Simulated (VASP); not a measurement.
# SnTe (P6_3/mmc) in VASP: dielectric tensor with PBE

Aim: the dielectric tensor of SnTe with PBE.

All numbers are computed with VASP 6.6.1; they aren't measurements. Logs are shortened: lines on timing, memory, paths and dates and some standing lists are left out, and cuts for length are marked.

**1. The cell of the first run**

It takes space group P6_3/mmc (No. 194, hexagonal). The conventional cell has a = 5.388 Å, b = 5.388 Å, c = 6.424 Å, α = 90.00°, β = 90.00°, γ = 120.00°. Sn (site symmetry -6m2) has 5 Te at 3.11 to 3.21 Å within 4.1 Å. Within 4.1 Å of Te (site symmetry -6m2) lie 5 Sn at 3.11 to 3.21 Å.

**2. Dielectric tensor, PBE**

File INCAR:

```
ALGO = Normal
EDIFF = 1E-8
ENCUT = 400
GGA = PE
GGA_COMPAT = False
ISIF = 2
ISMEAR = 0
LASPH = True
LCHARG = False
LEPSILON = True
LREAL = False
LWAVE = False
NELM = 120
PREC = Accurate
SIGMA = 0.01
```

File KPOINTS:

```
k-points
0
Gamma
  6 6 4
```

File POSCAR:

```
SnTe
1.0
    5.3879010630      0.0000000000      0.0000000000
   -2.6939505315      4.6660591936      0.0000000000
    0.0000000000      0.0000000000      6.4239308324
Sn Te
2 2
Direct
    0.3333333333      0.6666666667      0.2500000000
    0.6666666667      0.3333333333      0.7500000000
    0.6666666667      0.3333333333      0.2500000000
    0.3333333333      0.6666666667      0.7500000000
```

Potentials or basis: VASP PAW PBE potentials, release 64 (Sn_d, Te).

Command:

```console
cat potpaw_PBE.64/Sn_d/POTCAR potpaw_PBE.64/Te/POTCAR > POTCAR
mpirun -np 1 vasp_std > vasp.out
```

OUTCAR:

```text
EDIFF = 1E-8
   ENCUT = 400
   GGA = PE
   ISIF = 2
   ISMEAR = 0
   LASPH = True
   LEPSILON = True
   LREAL = False
   NELM = 120
   PREC = Accurate

 ion  position               nearest neighbor table
   1  0.333  0.667  0.250-   3 3.11   3 3.11   3 3.11   4 3.21   4 3.21
   2  0.667  0.333  0.750-   4 3.11   4 3.11   4 3.11   3 3.21   3 3.21
   3  0.667  0.333  0.250-   1 3.11   1 3.11   1 3.11   2 3.21   2 3.21
   4  0.333  0.667  0.750-   2 3.11   2 3.11   2 3.11   1 3.21   1 3.21

  LATTYP: Found a hexagonal cell.
 ALAT       =     5.3879010630
 C/A-ratio  =     1.1922881948

  Lattice vectors:

 A1 = (   5.3879010630,   0.0000000000,   0.0000000000)
 A2 = (  -2.6939505315,   4.6660591936,   0.0000000000)
 A3 = (   0.0000000000,   0.0000000000,   6.4239308324)

Analysis of symmetry for initial positions (statically):
=====================================================================
 Subroutine PRICEL returns:
 Original cell was already a primitive cell.

 Routine SETGRP: Setting up the symmetry group for a
 hexagonal supercell.

 Subroutine GETGRP returns: Found 24 space group operations
 (whereof 12 operations were pure point group operations)
 out of a pool of 24 trial point group operations.

The static configuration has the point symmetry D_3d.
 The point group associated with its full space group is D_6h.

Analysis of symmetry for dynamics (positions and initial velocities):
=====================================================================
 Subroutine PRICEL returns:
 Original cell was already a primitive cell.

 Routine SETGRP: Setting up the symmetry group for a
 hexagonal supercell.

 Subroutine GETGRP returns: Found 24 space group operations
 (whereof 12 operations were pure point group operations)
 out of a pool of 24 trial point group operations.

The dynamic configuration has the point symmetry D_3d.
 The point group associated with its full space group is D_6h.

 Subroutine INISYM returns: Found 24 space group operations
 (whereof 12 operations are pure point group operations),
 and found     1 'primitive' translations

----------------------------------------------------------------------------------------

                                     Primitive cell

  volume of cell :     161.4993

  direct lattice vectors                    reciprocal lattice vectors
     5.387901063  0.000000000  0.000000000     0.185601032  0.107156806  0.000000000
    -2.693950532  4.666059194  0.000000000     0.000000000  0.214313612  0.000000000
     0.000000000  0.000000000  6.423930832     0.000000000  0.000000000  0.155667928

  length of vectors
     5.387901063  5.387901063  6.423930832     0.214313612  0.214313612  0.155667928

  position of ions in fractional coordinates (direct lattice)
     0.333333333  0.666666667  0.250000000
     0.666666667  0.333333333  0.750000000
     0.666666667  0.333333333  0.250000000
     0.333333333  0.666666667  0.750000000

  ion indices of the primitive-cell ions
   primitive index   ion index
                 1           1
                 2           2
                 3           3
                 4           4

----------------------------------------------------------------------------------------

 KPOINTS: k-points

Automatic generation of k-mesh.
 Grid dimensions read from file:
 generate k-points for:    6    6    4

[... 80 lines left out ...]
  volume/ion in A,a.u.               =      40.37       272.46
  Fermi-wavevector in a.u.,A,eV,Ry     =   1.028106  1.942839 14.381387  1.057002
  Thomas-Fermi vector in A             =   2.162085
   LORBIT       =      0    0 simple, 1 ext, 2 COOP (PROOUT), +10 PAW based schemes
   GGA     = PE    functional components
   LHFCALC =     F    Hartree Fock is set to
   AEXX    =    0.0000 exact exchange contribution
   IVDW    =     0    specifies the selected vdW correction
   LEPSILON=     T    determine dielectric tensor
   LRPA    =     F    only Hartree local field effects (RPA)
 non-spin polarized calculation
 Gauss-broadening in eV      SIGMA  =   0.01
  energy-cutoff  :      400.00
  volume of cell :      161.50
 maximum number of plane-waves:      2967
 NGX is ok and might be reduce to    36

--------------------------------------- Ionic step        1  -------------------------------------------

 number of electron      39.9999998 magnetization

 E-fermi :   4.5837     XC(G=0):  -8.0879

 val. band max:        4.4954192075   @ k =   0.3333   0.3333   0.5000
 cond. band min:       4.9390273511   @ k =   0.3333   0.3333   0.5000
 fundamental gap:      0.4436081436
 Fermi energy:         4.5836620162

 k-point     1 :       0.0000    0.0000    0.0000
  band No.  band energies     occupation
      1     -17.3907      2.00000
      2     -17.3907      2.00000
      3     -17.3903      2.00000
      4     -17.3903      2.00000
      5     -17.3877      2.00000
      6     -17.3779      2.00000
[... 556 lines left out ...]
     23       5.5414      0.00000
     24       5.5414      0.00000

  FORCE on cell =-STRESS in cart. coord.  units (eV):
  Direction    XX          YY          ZZ          XY          YZ          ZX
  --------------------------------------------------------------------------------------
  -------------------------------------------------------------------------------------
  Total        0.5722100      0.5722100      0.7290346      0.0000000      0.0000000      0.0000000
  in kB        5.6766916      5.6766916      7.2324925      0.0000000      0.0000000      0.0000000
  external PRESSURE =       6.1952919 kB  Pullay stress =       0.0000000 kB

 VOLUME and BASIS-vectors are now :
 -----------------------------------------------------------------------------
  energy-cutoff  :      400.00
  volume of cell :      161.50
      direct lattice vectors                 reciprocal lattice vectors
     5.387901063  0.000000000  0.000000000     0.185601032  0.107156806  0.000000000
    -2.693950532  4.666059194  0.000000000     0.000000000  0.214313612  0.000000000
     0.000000000  0.000000000  6.423930832     0.000000000  0.000000000  0.155667928

 POSITION                                       TOTAL-FORCE (eV/Angst)
 -----------------------------------------------------------------------------------
     -0.00000      3.11071      1.60598        -0.000000      0.000000      0.000000
      2.69395      1.55535      4.81795         0.000000     -0.000000      0.000000
      2.69395      1.55535      1.60598         0.000000     -0.000000      0.000000
     -0.00000      3.11071      4.81795        -0.000000      0.000000      0.000000
 -----------------------------------------------------------------------------------
    total drift:                                0.000000     -0.000000      0.000000

  FREE ENERGIE OF THE ION-ELECTRON SYSTEM (eV)
  ---------------------------------------------------
  free  energy   TOTEN  =       -14.6563769636 eV

  energy  without entropy=      -14.6563769636  energy(sigma->0) =      -14.65637696

 HEAD OF MICROSCOPIC STATIC DIELECTRIC TENSOR (INDEPENDENT PARTICLE, excluding Hartree and local field effects)
 ------------------------------------------------------
          17.143369    -0.000000     0.000000
           0.000000    17.143369     0.000000
           0.000000     0.000000    72.149722
 ------------------------------------------------------

 Free energy of the ion-electron system (eV)
  ---------------------------------------------------
  ---------------------------------------------------
  free energy    TOTEN  =        -6.77944873 eV

  energy without entropy =       -6.77944873

------------------------ aborting loop because EDIFF is reached ----------------------------------------

--------------------------------------- Ionic step        2  -------------------------------------------

------------------------ aborting loop because EDIFF is reached ----------------------------------------

--------------------------------------- Ionic step        3  -------------------------------------------

 Free energy of the ion-electron system (eV)
  ---------------------------------------------------
  ---------------------------------------------------
  free energy    TOTEN  =       -32.45942663 eV

  energy without entropy =      -32.45942663

------------------------ aborting loop because EDIFF is reached ----------------------------------------

 PIEZOELECTRIC TENSOR FIELD DIRECTION 3  (e Angst)
 -----------------------------------------------------------------------------
    -0.02233  0.00000  0.00000           (  0.00002  0.00000  0.00000)
     0.00000 -0.02233 -0.00000           ( -0.00000  0.00002 -0.00000)
     0.00000  0.00000  0.04197           (  0.00000 -0.00000  0.00000)

 PIEZOELECTRIC TENSOR FIELD DIRECTION 3  (C/m^2)
 -----------------------------------------------------------------------------
    -0.00221  0.00000  0.00000
     0.00000 -0.00221 -0.00000
     0.00000  0.00000  0.00416

 MACROSCOPIC STATIC DIELECTRIC TENSOR (including local field effects in DFT)
 ------------------------------------------------------
          15.389461     0.000000     0.000000
          -0.000000    15.389461     0.000000
           0.000000     0.000000    70.624248
 ------------------------------------------------------

 PIEZOELECTRIC TENSOR (including local field effects)  for field in x, y, z        (e  Angst)
          XX          YY          ZZ          XY          YZ          ZX
  --------------------------------------------------------------------------------
  x     0.00000     0.00000     0.00000     0.00000     0.00000     0.00000
  y     0.00000     0.00000     0.00000     0.00000     0.00000     0.00000
  z     0.00000     0.00000     0.00000     0.00000     0.00000     0.00000

 PIEZOELECTRIC TENSOR (including local field effects)  for field in x, y, z        (C/m^2)
          XX          YY          ZZ          XY          YZ          ZX
  --------------------------------------------------------------------------------
  x     0.00000     0.00000     0.00000     0.00000     0.00000     0.00000
  y     0.00000     0.00000     0.00000     0.00000     0.00000     0.00000
  z     0.00000     0.00000     0.00000     0.00000     0.00000     0.00000

 BORN EFFECTIVE CHARGES (including local field effects) (in |e|, cummulative output)
 ---------------------------------------------------------------------------------
 ion    1
    1     2.93018     0.00000     0.00000
    2     0.00000     2.93018     0.00000
    3     0.00000     0.00000     6.17737
 ion    2
    1     2.93018     0.00000     0.00000
    2     0.00000     2.93018     0.00000
    3    -0.00000     0.00000     6.17737
 ion    3
    1    -2.93018     0.00000     0.00000
    2     0.00000    -2.93018     0.00000
    3     0.00000     0.00000    -6.17737
 ion    4
    1    -2.93018     0.00000     0.00000
    2     0.00000    -2.93018     0.00000
    3     0.00000     0.00000    -6.17737
```

Run time: 22 min. Hardware: 1 thread of Oxide Virtual Turin-like, shared host; peak memory 0.42 GiB.

What came out:

```yaml
Band_gap_on_the_k_mesh: 0.44 eV
Electronic_dielectric_tensor_diagonal: 15.39, 15.39, 70.62
Born_charges_mean_of_the_diagonal: Sn +4.01; Te -4.01 e
```

Electronic dielectric tensor:
```
15.39  0.00  0.00
 0.00 15.39  0.00
 0.00  0.00 70.62
```

Born effective charge tensors (e):
atom 1, Sn
```
2.93 0.00 0.00
0.00 2.93 0.00
0.00 0.00 6.18
```
atom 2, Sn
```
2.93 0.00 0.00
0.00 2.93 0.00
0.00 0.00 6.18
```
atom 3, Te
```
-2.93  0.00  0.00
 0.00 -2.93  0.00
 0.00  0.00 -6.18
```
atom 4, Te
```
-2.93  0.00  0.00
 0.00 -2.93  0.00
 0.00  0.00 -6.18
```

Caveat: the gap is small at this level, which inflates the dielectric constant; semilocal functionals underestimate gaps, and a narrow one can read as zero; spin-orbit coupling is left out, which moves the levels of the heavy elements. A k mesh can miss the band edges.
